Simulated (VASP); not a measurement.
Runs of VASP 6.6.1 on SnSe2. The structure is trigonal, space group P-3m1 (No. 164). The conventional cell has a = 3.825 Å, b = 3.825 Å, c = 6.227 Å, α = 90.00°, β = 90.00°, γ = 120.00°. Sn (site symmetry -3m) has 6 Se at 2.71 Å within 3.6 Å. Within 3.6 Å of Se (site symmetry 3m) lie 3 Sn at 2.71 Å. 

| level | potentials or basis | k mesh | smearing | gap on the mesh (eV) | pressure (GPa) | largest force (eV/Å) |
| --- | --- | --- | --- | --- | --- | --- |
| PBE | VASP PAW PBE potentials, release 64 (Sn_d, Se) | 6 × 6 × 4 | fermi-dirac 0.001 eV | 0.79 | 3.0 | 0.26 |
| LDA | VASP PAW LDA potentials, release 64 (Sn_d, Se) | 6 × 6 × 2 | gaussian 0.01 eV | 0.67 | (a) | 0.01 |
| PBE+D4 | VASP PAW PBE potentials, release 64 (Sn_d, Se) | 6 × 6 × 4 | gaussian 0.01 eV | 0.79 | 0.7 | 0.27 |
| PBE | VASP PAW PBE potentials, release 64 (Sn_d, Se) | 6 × 6 × 4 | gaussian 0.001 eV | 0.79 | 3.0 | 0.26 |
| PBE+D3(BJ) | VASP PAW PBE potentials, release 64 (Sn_d, Se) | 6 × 6 × 4 | gaussian 0.01 eV | 0.79 | 0.8 | 0.27 |

Alike in all rows: task single point; no spin polarisation; cell as given; cutoff (eV) 500.

Q: Fill in the values left out.

A: (a) -1.5.

Caveats: some runs use coarse meshes; semilocal functionals underestimate gaps, and a narrow one can read as zero; spin-orbit coupling is left out, which moves the levels of the heavy elements; the cell stands under pressure (at least some runs); this functional lacks dispersion, which binds layers or chains, so the pressure and a relaxed spacing across them are unreliable (at least some runs).

A k mesh can miss the band edges, and the runs leave out spin-orbit coupling on Se, Sn.

Wall time of the runs with 3 atoms in the input: LDA single point, 20 s; PBE single point (2 runs), 28 to 39 s each; PBE+D3(BJ) single point, 39 s; PBE+D4 single point, 62 s. They ran on one MPI rank of AMD EPYC (Zen 3) or Intel Xeon (Emerald Rapids). Launch command: `mpirun -np 1 vasp_std > vasp.out`. This isn't a like-for-like benchmark. The hosts were shared with other jobs.
